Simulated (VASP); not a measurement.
# SiSO in VASP: settings compared, part 2 of 2

VASP 6.6.1. Earlier steps stand in the parts before.

### Step 3. Single point, HSE06

This run uses another cell than the first one.

Contents of POSCAR:

```
SiSO
1.0
    2.9902934270      0.0000000000      0.0000000000
   -1.4951467135      2.5896700725      0.0000000000
    0.0000000000      0.0000000000     28.4059763536
Si O S
1 1 1
Direct
    0.0000000000      0.0000000000      0.3227333829
    0.3333333333      0.6666666667      0.3529196657
    0.6666666667      0.3333333333      0.2748511574
```

Contents of INCAR.step1:

```
SYSTEM = SiSO
PREC = Accurate
ENCUT = 520
EDIFF = 1E-5
ISMEAR = 0
SIGMA = 0.01
LREAL = .False.
LASPH = .True.
NELM = 80
ALGO = Normal
ISIF = 2
LWAVE = .True.
LCHARG = .False.
LDIPOL = .True.
IDIPOL = 3
DIPOL = 0.5 0.5 0.317
GGA = PE
NBANDS = 15
```

Contents of INCAR.step2:

```
SYSTEM = SiSO
PREC = Accurate
ENCUT = 520
EDIFF = 1E-6
ISMEAR = 0
SIGMA = 0.01
LREAL = .False.
LASPH = .True.
NELM = 80
ALGO = Normal
ISIF = 2
LWAVE = .False.
LCHARG = .False.
LDIPOL = .True.
IDIPOL = 3
DIPOL = 0.5 0.5 0.317
GGA = PE
LHFCALC = .True.
HFSCREEN = 0.2079
PRECFOCK = Normal
ISTART = 1
NBANDS = 15
```

Contents of KPOINTS:

```
Automatic mesh
0
Gamma
  6 6 1
  0 0 0
```

Potentials or basis: VASP PAW PBE potentials, release 64 (Si, O, S).

Launch:

```bash
$ cat potpaw_PBE.64/Si/POTCAR potpaw_PBE.64/O/POTCAR potpaw_PBE.64/S/POTCAR > POTCAR
$ cp INCAR.step1 INCAR
$ mpirun -np 1 vasp_std > vasp.out
$ cp INCAR.step2 INCAR
$ mpirun -np 1 vasp_std > vasp.out
```

OUTCAR:

```text
SYSTEM = SiSO
   PREC = Accurate
   ENCUT = 520
   EDIFF = 1E-6
   ISMEAR = 0
   LREAL = .False.
   LASPH = .True.
   NELM = 80
   ISIF = 2
   GGA = PE
   LHFCALC = .True.
   HFSCREEN = 0.2079
   PRECFOCK = Normal
   ISTART = 1

 ion  position               nearest neighbor table
   1  0.000  0.000  0.323-   2 1.93   2 1.93   2 1.93   3 2.20   3 2.20   3 2.20
   2  0.333  0.667  0.353-   1 1.93   1 1.93   1 1.93
   3  0.667  0.333  0.275-   1 2.20   1 2.20   1 2.20

  LATTYP: Found a hexagonal cell.
 ALAT       =     2.9902934270
 C/A-ratio  =     9.4993943060

  Lattice vectors:

 A1 = (   2.9902934270,   0.0000000000,   0.0000000000)
 A2 = (  -1.4951467135,   2.5896700725,   0.0000000000)
 A3 = (   0.0000000000,   0.0000000000,  28.4059763536)

Analysis of symmetry for initial positions (statically):
=====================================================================
 Subroutine PRICEL returns:
 Original cell was already a primitive cell.

 Routine SETGRP: Setting up the symmetry group for a
 hexagonal supercell.

 Subroutine GETGRP returns: Found  6 space group operations
 (whereof  6 operations were pure point group operations)
 out of a pool of 24 trial point group operations.

The static configuration has the point symmetry C_3v.

Analysis of symmetry for dynamics (positions and initial velocities):
=====================================================================
 Subroutine PRICEL returns:
 Original cell was already a primitive cell.

 Routine SETGRP: Setting up the symmetry group for a
 hexagonal supercell.

 Subroutine GETGRP returns: Found  6 space group operations
 (whereof  6 operations were pure point group operations)
 out of a pool of 24 trial point group operations.

The dynamic configuration has the point symmetry C_3v.

 Subroutine INISYM returns: Found  6 space group operations
 (whereof  6 operations are pure point group operations),
 and found     1 'primitive' translations

----------------------------------------------------------------------------------------

                                     Primitive cell

  volume of cell :     219.9723

  direct lattice vectors                    reciprocal lattice vectors
     2.990293427  0.000000000  0.000000000     0.334415342  0.193074788  0.000000000
    -1.495146714  2.589670073  0.000000000     0.000000000  0.386149576  0.000000000
     0.000000000  0.000000000 28.405976354     0.000000000  0.000000000  0.035203859

  length of vectors
     2.990293427  2.990293427 28.405976354     0.386149576  0.386149576  0.035203859

  position of ions in fractional coordinates (direct lattice)
     0.000000000  0.000000000  0.322733383
     0.333333333  0.666666667  0.352919666
     0.666666667  0.333333333  0.274851157

  ion indices of the primitive-cell ions
   primitive index   ion index
                 1           1
                 2           2
                 3           3

----------------------------------------------------------------------------------------
[... 45 lines left out ...]
   ICHARG =      0    charge: 1-file 2-atom 10-const
   ISPIN  =      1    spin polarized calculation?
   LNONCOLLINEAR =      F non collinear calculations
   LSORBIT =      F    spin-orbit coupling
   LASPH  =      T    aspherical Exc in radial PAW
   ENCUT  =  520.0 eV  38.22 Ry    6.18 a.u.   5.56  5.56 52.82*2*pi/ulx,y,z
   NELM   =     80;   NELMIN=  2; NELMDL=  0     # of ELM steps
   EDIFF  = 0.1E-05   stopping-criterion for ELM
   LREAL  =      F    real-space projection
   EDIFFG = 0.1E-04   stopping-criterion for IOM
   NSW    =      0    number of steps for IOM
   IBRION =     -1    ionic relax: 0-MD 1-quasi-New 2-CG
   NFREE  =      0    steps in history (QN), initial steepest desc. (CG)
   ISIF   =      2    stress and relaxation
   ISYM   =      3    0-nonsym 1-usesym 2-fastsym
   POTIM  = 0.5000    time-step for ionic-motion
   TEBEG  =    0.0;   TEEND  =   0.0 temperature during run
   PSTRESS=    0.0 pullay stress
   NELECT =      16.0000    total number of electrons
   NUPDOWN=      -1.0000    fix difference up-down
   EMIN   =  10.00;   EMAX   =-10.00  energy-range for DOS
   EFERMI =   0.00;   METHOD = LEGACY
   ISMEAR =     0;   SIGMA  =   0.01  broadening in eV -4-tet -1-fermi 0-gaus
   EFERMI_NEDOS =   21; number of points for ismear=-14 and -15
   IALGO  =     38    algorithm
   IMIX   =      1    mixing-type and parameters
     AMIX     =   0.40;   BMIX     =  1.00
     AMIX_MAG =   1.60;   BMIX_MAG =  1.00
  volume/ion in A,a.u.               =      73.32       494.82
  Fermi-wavevector in a.u.,A,eV,Ry     =   0.683375  1.291391  6.353932  0.467001
  Thomas-Fermi vector in A             =   1.762720
   LORBIT       =      0    0 simple, 1 ext, 2 COOP (PROOUT), +10 PAW based schemes
   GGA     = PE    functional components
   LHFCALC =     T    Hartree Fock is set to
   PRECFOCK=normal    Normal, Fast or Accurate (Low or Medium for compatibility)
   ENCUT4O =  -1.0   cutoff for four orbital integrals eV
   NKREDX  =     1    reduce k-point grid by
   NKREDY  =     1    reduce k-point grid by
   NKREDZ  =     1    reduce k-point grid by
   AEXX    =    0.2500 exact exchange contribution
   HFSCREEN=    0.2079 screening length (either q_TF or 0.3 A-1)
   HFSCREENC=   0.2079 screening length for correlation (either q_TF or 0.3 A-1)
   ENCUTFOCK=  -1.0 apply spherical cutoff to Coloumb kernel
   IVDW    =     0    specifies the selected vdW correction
   LEPSILON=     F    determine dielectric tensor
   LRPA    =     F    only Hartree local field effects (RPA)
 non-spin polarized calculation
 Gauss-broadening in eV      SIGMA  =   0.01
  energy-cutoff  :      520.00
  volume of cell :      219.97
 maximum number of plane-waves:      6045
 NGX is ok and might be reduce to    24
  NGX = 18; NGY = 18; NGZ =162

 number of electron      16.0000001 magnetization

 dipolmoment           0.000000      0.000000      0.018820 electrons x Angstroem

 Free energy of the ion-electron system (eV)
  ---------------------------------------------------
  ext. energy  EPLUGINS =         0.00000000
  ---------------------------------------------------
  free energy    TOTEN  =       -22.04975088 eV

  energy without entropy =      -22.04975088  energy(sigma->0) =      -22.04975088

 E-fermi :  -3.7471     XC(G=0):  -1.8034

 val. band max:       -3.8453798774   @ k =   0.0000   0.0000   0.0000
 cond. band min:      -1.4679805365   @ k =   0.0000   0.0000   0.0000
 fundamental gap:      2.3773993409
 Fermi energy:        -3.7470821125

 k-point     1 :       0.0000    0.0000    0.0000
  band No.  band energies     occupation
      1     -27.1114      2.00000
      2     -20.9837      2.00000
      3     -11.5752      2.00000
      4      -9.0529      2.00000
      5      -9.0529      2.00000
      6      -7.2324      2.00000
      7      -3.8454      2.00000
      8      -3.8454      2.00000
      9      -1.4680      0.00000
     10       1.7943      0.00000
     11       2.2521      0.00000
     12       2.4124      0.00000
     13       2.7637      0.00000
     14       3.2838      0.00000
[... 95 lines left out ...]
      2     -17.8911      2.00000
      3     -14.5093      2.00000
      4     -11.8270      2.00000
      5     -11.2440      2.00000
      6     -10.4134      2.00000
      7      -7.3058      2.00000
      8      -6.2720      2.00000
      9       0.9121      0.00000
     10       3.0220      0.00000
     11       4.6760      0.00000
     12       5.5855      0.00000
     13       8.0545      0.00000
     14       8.3622      0.00000
     15       8.7647      0.00000

------------------------ aborting loop because EDIFF is reached ----------------------------------------

 vacuum level on the upper side and lower side of the slab       (xc-potential included)         0.213        -0.218

  FORCE on cell =-STRESS in cart. coord.  units (eV):
  Direction    XX          YY          ZZ          XY          YZ          ZX
  --------------------------------------------------------------------------------------
  -------------------------------------------------------------------------------------
  Total       -0.5199584     -0.5199584     -0.4637620      0.0000000      0.0000000      0.0000000
  in kB       -3.7871388     -3.7871388     -3.3778301      0.0000000      0.0000000      0.0000000
  external PRESSURE =      -3.6507026 kB  Pullay stress =       0.0000000 kB

 VOLUME and BASIS-vectors are now :
 -----------------------------------------------------------------------------
  energy-cutoff  :      520.00
  volume of cell :      219.97
      direct lattice vectors                 reciprocal lattice vectors
     2.990293427  0.000000000  0.000000000     0.334415342  0.193074788  0.000000000
    -1.495146714  2.589670073  0.000000000     0.000000000  0.386149576  0.000000000
     0.000000000  0.000000000 28.405976354     0.000000000  0.000000000  0.035203859

 POSITION                                       TOTAL-FORCE (eV/Angst)
 -----------------------------------------------------------------------------------
      0.00000      0.00000      9.16756        -0.000000     -0.000000     -0.016612
     -0.00000      1.72645     10.02503         0.000000     -0.000000     -0.178659
      1.49515      0.86322      7.80742        -0.000000      0.000000      0.195272
 -----------------------------------------------------------------------------------
    total drift:                               -0.000001      0.000004      0.000554

  FREE ENERGIE OF THE ION-ELECTRON SYSTEM (eV)
  ---------------------------------------------------
  free  energy   TOTEN  =       -22.0497508767 eV

  energy  without entropy=      -22.0497508767  energy(sigma->0) =      -22.04975088

 vacuum level on the upper side and lower side of the slab         2.434         1.995
```

Wall time 8.6 min (1 thread of Intel Xeon Platinum 8488C (Sapphire Rapids), shared host); peak memory 0.47 GiB.

Results:

```yaml
Free_energy: -22.0498 eV
Largest_force: 0.195 eV/Å
Band_gap_on_the_k_mesh: 2.38 eV
```

Forces on the atoms (eV/Å):
```
Si   0.000  0.000 -0.017
O    0.000  0.000 -0.179
S    0.000  0.000  0.195
```

Caveat: the PAW data sets were made with another functional, which shifts forces and pressure a little.

### Step 4. Single point, PBE0

This run uses another cell than the first one.

POSCAR is that of step 3.

Contents of INCAR.step1:

```
ALGO     = Normal         # electronic algorithm
DIPOL    = 0.5 0.5 0.317
EDIFF    = 1E-5           # SCF threshold, eV
ENCUT    = 520            # plane-wave cutoff, eV
GGA      = PE             # functional
IDIPOL   = 3            
ISIF     = 2              # what is computed and relaxed
ISMEAR   = 0              # smearing method
LASPH    = T              # aspherical terms in the spheres
LCHARG   = F              # write CHGCAR
LDIPOL   = T            
LREAL    = F              # projectors in reciprocal space
LWAVE    = T              # write WAVECAR
NBANDS   = 15             # bands
NELM     = 100            # most SCF steps
PREC     = Accurate       # precision mode
SIGMA    = 0.01           # smearing width, eV
```

Contents of INCAR.step2:

```
AEXX     = 0.25           # exact-exchange fraction
ALGO     = Normal         # electronic algorithm
DIPOL    = 0.5 0.5 0.317
EDIFF    = 1E-7           # SCF threshold, eV
ENCUT    = 520            # plane-wave cutoff, eV
GGA      = PE             # functional
IDIPOL   = 3            
ISIF     = 2              # what is computed and relaxed
ISMEAR   = 0              # smearing method
ISTART   = 1            
LASPH    = T              # aspherical terms in the spheres
LCHARG   = F              # write CHGCAR
LDIPOL   = T            
LHFCALC  = T              # exact exchange
LREAL    = F              # projectors in reciprocal space
LWAVE    = F              # write WAVECAR
NBANDS   = 15             # bands
NELM     = 100            # most SCF steps
PREC     = Accurate       # precision mode
PRECFOCK = Normal       
SIGMA    = 0.01           # smearing width, eV
```

Contents of KPOINTS:

```
k-points
0
Gamma
  6 6 1
```

Launch:

```bash
$ cat potpaw_PBE.64/Si/POTCAR potpaw_PBE.64/O/POTCAR potpaw_PBE.64/S/POTCAR > POTCAR
$ cp INCAR.step1 INCAR
$ mpirun -np 1 vasp_std > vasp.out
$ cp INCAR.step2 INCAR
$ mpirun -np 1 vasp_std > vasp.out
```

Run time: 17 min. Hardware: 1 thread of Intel Xeon Platinum 8488C (Sapphire Rapids), shared host; peak memory 0.37 GiB.

It converged, with:

| Property | Result |
| --- | --- |
| Free energy | -23.6436 eV |
| Largest force | 0.201 eV/Å |
| Band gap on the k mesh | 3.13 eV |

Forces on the atoms (eV/Å):
```
Si   0.000  0.000 -0.016
O    0.000  0.000 -0.185
S    0.000  0.000  0.201
```

Levels at points of the mesh, in eV from the valence-band top:
```
           k point  band 5  band 6  band 7  band 8  band 9  band 10  band 11  band 12
(0.00, 0.00, 0.00)   -5.22   -3.41    0.00    0.00    3.13     6.15     6.53     6.75
(0.50, 0.00, 0.00)   -6.48   -4.79   -2.88   -1.77    3.26     7.12     7.63     9.99
```

Caveat: the PAW data sets were made with another functional, which shifts forces and pressure a little.

### Step 5. The runs side by side

```csv
level,cell,smearing,screening parameter,gap on the mesh (eV),largest force (eV/Å)
HSE06,"a = 2.980, b = 2.980, c = 28.406 Å, angles 90.0, 90.0, 120.0°, 3 atoms, atomic positions A",fermi-dirac 0.02 eV,0.2079 1/Å,2.37,0.08
HSE06,"a = 2.990, b = 2.990, c = 28.406 Å, angles 90.0, 90.0, 120.0°, 3 atoms, atomic positions B",gaussian 0.01 eV,0.2079 1/Å,2.38,0.20
PBE0,"a = 2.990, b = 2.990, c = 28.406 Å, angles 90.0, 90.0, 120.0°, 3 atoms, atomic positions B",gaussian 0.01 eV,-,3.13,0.20
```

Alike in all rows: task single point; potentials or basis VASP PAW PBE potentials, release 64 (Si, O, S); no spin polarisation; k mesh 6 × 6 × 1; cutoff (eV) 520.

Caveats: the PAW data sets were made with another functional, which shifts forces and pressure a little.

Absolute energies hang on the potentials; compare differences alone.
